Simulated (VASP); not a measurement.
# C (Fd-3m) in VASP: density of states with PBE

Aim: the density of states of C with PBE.

Program: VASP 6.6.1. These are calculated values, not measurements. Logs are shortened: lines on timing, memory, paths and dates and some standing lists are left out, and cuts for length are marked.

## Step 1: The cell of the first run

It takes space group Fd-3m (No. 227, cubic). The conventional cell has a = 3.572 Å, b = 3.572 Å, c = 3.572 Å, α = 90.00°, β = 90.00°, γ = 90.00°. C (site symmetry -43m) has 4 C at 1.55 Å within 2.1 Å.

## Step 2: Density of states, PBE

POSCAR reads:

```
C
1.0
    0.0000000000      1.7858083451      1.7858083451
    1.7858083451      0.0000000000      1.7858083451
    1.7858083451      1.7858083451      0.0000000000
C
2
Direct
    0.0000000000      0.0000000000      0.0000000000
    0.2500000000      0.2500000000      0.2500000000
```

INCAR.step1 reads:

```
PREC = Accurate ; ENCUT = 520
EDIFF = 1E-6 ; ISMEAR = -1
SIGMA = 0.05 ; LREAL = False
LASPH = True ; NELM = 100
ALGO = Normal ; ISIF = 2
LWAVE = False ; LCHARG = True
GGA = PE ; NBANDS = 11
```

KPOINTS.step1 reads:

```
Automatic mesh
0
Gamma
  13 13 13
```

INCAR.step2 reads:

```
PREC = Accurate ; ENCUT = 520
EDIFF = 1E-6 ; ISMEAR = -5
SIGMA = 0.05 ; LREAL = False
LASPH = True ; NELM = 100
ALGO = Normal ; ISIF = 2
LWAVE = False ; LCHARG = False
GGA = PE ; LORBIT = 11
NBANDS = 11 ; NEDOS = 2001
ICHARG = 11
```

KPOINTS.step2 reads:

```
Automatic mesh
0
Gamma
  20 20 20
```

Potentials or basis: VASP PAW PBE potentials, release 64 (C).

Launch:

```bash
$ cat potpaw_PBE.64/C/POTCAR > POTCAR
$ cp INCAR.step1 INCAR
$ cp KPOINTS.step1 KPOINTS
$ mpirun -np 1 vasp_std > vasp.out
$ cp INCAR.step2 INCAR
$ cp KPOINTS.step2 KPOINTS
$ mpirun -np 1 vasp_std > vasp.out
```

OUTCAR:

```text
PREC = Accurate
   ENCUT = 520
   EDIFF = 1E-6
   ISMEAR = -5
   LREAL = False
   LASPH = True
   NELM = 100
   ISIF = 2
   GGA = PE
   LORBIT = 11
   ICHARG = 11

 ion  position               nearest neighbor table
   1  0.000  0.000  0.000-   2 1.55   2 1.55   2 1.55   2 1.55
   2  0.250  0.250  0.250-   1 1.55   1 1.55   1 1.55   1 1.55

  LATTYP: Found a face centered cubic cell.
 ALAT       =     3.5716166902

  Lattice vectors:

 A1 = (   0.0000000000,   1.7858083451,   1.7858083451)
 A2 = (   1.7858083451,   0.0000000000,   1.7858083451)
 A3 = (   1.7858083451,   1.7858083451,   0.0000000000)

Analysis of symmetry for initial positions (statically):
=====================================================================
 Subroutine PRICEL returns:
 Original cell was already a primitive cell.

 Routine SETGRP: Setting up the symmetry group for a
 face centered cubic supercell.

 Subroutine GETGRP returns: Found 48 space group operations
 (whereof 24 operations were pure point group operations)
 out of a pool of 48 trial point group operations.

The static configuration has the point symmetry T_d .
 The point group associated with its full space group is O_h .

Analysis of symmetry for dynamics (positions and initial velocities):
=====================================================================
 Subroutine PRICEL returns:
 Original cell was already a primitive cell.

 Routine SETGRP: Setting up the symmetry group for a
 face centered cubic supercell.

 Subroutine GETGRP returns: Found 48 space group operations
 (whereof 24 operations were pure point group operations)
 out of a pool of 48 trial point group operations.

The dynamic configuration has the point symmetry T_d .
 The point group associated with its full space group is O_h .

 Subroutine INISYM returns: Found 48 space group operations
 (whereof 24 operations are pure point group operations),
 and found     1 'primitive' translations

----------------------------------------------------------------------------------------

                                     Primitive cell

  volume of cell :      11.3903

  direct lattice vectors                    reciprocal lattice vectors
     0.000000000  1.785808345  1.785808345    -0.279985252  0.279985252  0.279985252
     1.785808345  0.000000000  1.785808345     0.279985252 -0.279985252  0.279985252
     1.785808345  1.785808345  0.000000000     0.279985252  0.279985252 -0.279985252

  length of vectors
     2.525514381  2.525514381  2.525514381     0.484948682  0.484948682  0.484948682

  position of ions in fractional coordinates (direct lattice)
     0.000000000  0.000000000  0.000000000
     0.250000000  0.250000000  0.250000000

  ion indices of the primitive-cell ions
   primitive index   ion index
                 1           1
                 2           2

----------------------------------------------------------------------------------------

 KPOINTS: Automatic mesh

Automatic generation of k-mesh.
 Grid dimensions read from file:
 generate k-points for:   20   20   20

 Generating k-lattice:

  Cartesian coordinates                     Fractional coordinates (reciprocal lattice)
    -0.013999263  0.013999263  0.013999263     0.050000000  0.000000000  0.000000000
     0.013999263 -0.013999263  0.013999263     0.000000000  0.050000000  0.000000000
     0.013999263  0.013999263 -0.013999263     0.000000000  0.000000000  0.050000000

  Length of vectors
     0.024247434  0.024247434  0.024247434

  Shift w.r.t. Gamma in fractional coordinates (k-lattice)
     0.000000000  0.000000000  0.000000000

 TETIRR: Found   1093 inequivalent tetrahedra from    48000

 Subroutine IBZKPT returns following result:
 ===========================================

 Found    256 irreducible k-points:

 Following reciprocal coordinates:
            Coordinates               Weight
  0.000000  0.000000  0.000000      1.000000
  0.050000  0.000000  0.000000      8.000000
  0.100000  0.000000  0.000000      8.000000
  0.150000  0.000000  0.000000      8.000000
  0.200000  0.000000  0.000000      8.000000
  0.250000  0.000000  0.000000      8.000000
[... 16 lines left out ...]
 -0.400000  0.050000  0.000000     24.000000
 -0.350000  0.050000  0.000000     24.000000
 [... further k-points ...]
   k-points           NKPTS =    256   k-points in BZ     NKDIM =    256   number of bands    NBANDS=     11
   number of dos      NEDOS =   2001   number of ions     NIONS =      2
   total plane-waves  NPLWV =   8000
   dimension x,y,z NGX =    20 NGY =   20 NGZ =   20
   dimension x,y,z NGXF=    40 NGYF=   40 NGZF=   40
   ions per type =               2
   NGX,Y,Z   is equivalent  to a cutoff of  13.17, 13.17, 13.17 a.u.
   NGXF,Y,Z  is equivalent  to a cutoff of  26.33, 26.33, 26.33 a.u.
 SYSTEM =  unknown system
   PREC   = accura    normal or accurate (medium, high low for compatibility)
   ISTART =      0    job   : 0-new  1-cont  2-samecut
   ICHARG =     11    charge: 1-file 2-atom 10-const
   ISPIN  =      1    spin polarized calculation?
   LNONCOLLINEAR =      F non collinear calculations
   LSORBIT =      F    spin-orbit coupling
   LASPH  =      T    aspherical Exc in radial PAW
   ENCUT  =  520.0 eV  38.22 Ry    6.18 a.u.   4.70  4.70  4.70*2*pi/ulx,y,z
   NELM   =    100;   NELMIN=  2; NELMDL=  0     # of ELM steps
   EDIFF  = 0.1E-05   stopping-criterion for ELM
   LREAL  =      F    real-space projection
   EDIFFG = 0.1E-04   stopping-criterion for IOM
   NSW    =      0    number of steps for IOM
   IBRION =     -1    ionic relax: 0-MD 1-quasi-New 2-CG
   NFREE  =      0    steps in history (QN), initial steepest desc. (CG)
   ISIF   =      2    stress and relaxation
   ISYM   =      2    0-nonsym 1-usesym 2-fastsym
   POTIM  = 0.5000    time-step for ionic-motion
   TEBEG  =    0.0;   TEEND  =   0.0 temperature during run
   PSTRESS=    0.0 pullay stress
   NELECT =       8.0000    total number of electrons
   NUPDOWN=      -1.0000    fix difference up-down
   EMIN   =  10.00;   EMAX   =-10.00  energy-range for DOS
   EFERMI =   0.00;   METHOD = LEGACY
   ISMEAR =    -5;   SIGMA  =   0.05  broadening in eV -4-tet -1-fermi 0-gaus
   EFERMI_NEDOS =   21; number of points for ismear=-14 and -15
   IALGO  =     38    algorithm
   IMIX   =      4    mixing-type and parameters
     AMIX     =   0.40;   BMIX     =  1.00
     AMIX_MAG =   1.60;   BMIX_MAG =  1.00
  volume/ion in A,a.u.               =       5.70        38.43
  Fermi-wavevector in a.u.,A,eV,Ry     =   1.455213  2.749954 28.812318  2.117646
  Thomas-Fermi vector in A             =   2.572274
   LORBIT       =     11    0 simple, 1 ext, 2 COOP (PROOUT), +10 PAW based schemes
   GGA     = PE    functional components
   LHFCALC =     F    Hartree Fock is set to
   AEXX    =    0.0000 exact exchange contribution
   IVDW    =     0    specifies the selected vdW correction
   LEPSILON=     F    determine dielectric tensor
   LRPA    =     F    only Hartree local field effects (RPA)
 non-spin polarized calculation
 Fermi weights with tetrahedron method with Bloechl corrections
  energy-cutoff  :      520.00
  volume of cell :       11.39
 maximum number of plane-waves:       331

 number of electron       7.9999999 magnetization

 Free energy of the ion-electron system (eV)
  ---------------------------------------------------
  ext. energy  EPLUGINS =         0.00000000
  ---------------------------------------------------
  free energy    TOTEN  =       -18.18578374 eV

  energy without entropy =      -18.18578374  energy(sigma->0) =      -18.18578374

 E-fermi :   9.6837     XC(G=0): -13.2303

 val. band max:        9.6706705374   @ k =   0.0000   0.0000   0.0000
 cond. band min:      13.7949062557   @ k =   0.3500   0.3500   0.0000
 fundamental gap:      4.1242357183
 Fermi energy:         9.6836715794

 k-point     1 :       0.0000    0.0000    0.0000
  band No.  band energies     occupation
      1     -11.7515      2.00000
      2       9.6707      2.00000
      3       9.6707      2.00000
      4       9.6707      2.00000
      5      15.2494      0.00000
      6      15.2494      0.00000
      7      15.2494      0.00000
      8      22.9089      0.00000
      9      28.9125      0.00000
     10      36.1603      0.00000
     11      36.1622      0.00000

 k-point     2 :       0.0500    0.0000    0.0000
  band No.  band energies     occupation
      1     -11.6824      2.00000
      2       9.1880      2.00000
      3       9.5477      2.00000
      4       9.5477      2.00000
      5      15.4101      0.00000
      6      15.4101      0.00000
      7      15.5465      0.00000
      8      22.9698      0.00000
      9      29.0336      0.00000
     10      34.9426      0.00000
     11      34.9426      0.00000

 k-point     3 :       0.1000    0.0000    0.0000
  band No.  band energies     occupation
      1     -11.4754      2.00000
      2       8.0006      2.00000
      3       9.2264      2.00000
      4       9.2264      2.00000
      5      15.8332      0.00000
      6      15.8332      0.00000
      7      16.1868      0.00000
      8      23.1505      0.00000
      9      29.3573      0.00000
     10      33.6426      0.00000
     11      33.6426      0.00000
[... 267 lines left out ...]
 k-point    23 :      -0.4000    0.0500    0.0000
  band No.  band energies     occupation
      1      -7.1152      2.00000
      2      -2.1163      2.00000
      3       6.5686      2.00000
      4       7.0560      2.00000
      5      18.1109      0.00000
      6      18.1806      0.00000
      7      18.6219      0.00000
      8      25.1825      0.00000
      9      30.9309      0.00000
     10      33.6659      0.00000
     11      34.1167      0.00000

 k-point    24 :      -0.3500    0.0500    0.0000
  band No.  band energies     occupation
      1      -8.0806      2.00000
      2      -0.6691      2.00000
      3       6.6715      2.00000
      4       7.3315      2.00000
      5      17.9352      0.00000
      6      18.2329      0.00000
      7      18.5085      0.00000
      8      24.9266      0.00000
      9      30.6914      0.00000
     10      32.4981      0.00000
     11      33.9849      0.00000

 [... further k-points ...]
[... 5 lines left out ...]
  --------------------------------------------------------------------------------------
  -------------------------------------------------------------------------------------
  Total        0.0465943      0.0465943      0.0465943      0.0000000     -0.0000000     -0.0000000
  in kB        6.5540314      6.5540314      6.5540314      0.0000000     -0.0000000     -0.0000000
  external PRESSURE =       6.5540314 kB  Pullay stress =       0.0000000 kB

 VOLUME and BASIS-vectors are now :
 -----------------------------------------------------------------------------
  energy-cutoff  :      520.00
  volume of cell :       11.39
      direct lattice vectors                 reciprocal lattice vectors
     0.000000000  1.785808345  1.785808345    -0.279985252  0.279985252  0.279985252
     1.785808345  0.000000000  1.785808345     0.279985252 -0.279985252  0.279985252
     1.785808345  1.785808345  0.000000000     0.279985252  0.279985252 -0.279985252

 POSITION                                       TOTAL-FORCE (eV/Angst)
 -----------------------------------------------------------------------------------
      0.00000      0.00000      0.00000         0.000000      0.000000      0.000000
      0.89290      0.89290      0.89290        -0.000000     -0.000000     -0.000000
 -----------------------------------------------------------------------------------
    total drift:                                0.000000      0.000000      0.000000

  FREE ENERGIE OF THE ION-ELECTRON SYSTEM (eV)
  ---------------------------------------------------
  free  energy   TOTEN  =       -18.1857837389 eV

  energy  without entropy=      -18.1857837389  energy(sigma->0) =      -18.18578374

 total charge

# of ion       s       p       d       tot
------------------------------------------
    1        0.829   1.743   0.000   2.572
    2        0.829   1.743   0.000   2.572
--------------------------------------------------
tot          1.657   3.487   0.000   5.144
```

It took 35 s on 1 thread of Intel Xeon 8259CL, shared host; peak memory 0.13 GiB.

Results:

| Item | Value |
| --- | --- |
| Valence electrons inside the program's atomic spheres | C 2.57 |

Levels at points of the mesh, in eV from the valence-band top:
| k point | band 1 | band 2 | band 3 | band 4 | band 5 | band 6 | band 7 | band 8 |
| --- | --- | --- | --- | --- | --- | --- | --- | --- |
| (0.00, 0.00, 0.00) | -21.42 | 0.00 | 0.00 | 0.00 | 5.58 | 5.58 | 5.58 | 13.24 |
| (0.50, 0.00, 0.00) | -15.67 | -13.33 | -2.79 | -2.79 | 8.44 | 8.44 | 8.79 | 15.66 |
| (0.50, 0.50, 0.00) | -12.73 | -12.73 | -6.27 | -6.27 | 4.75 | 4.75 | 16.75 | 16.75 |
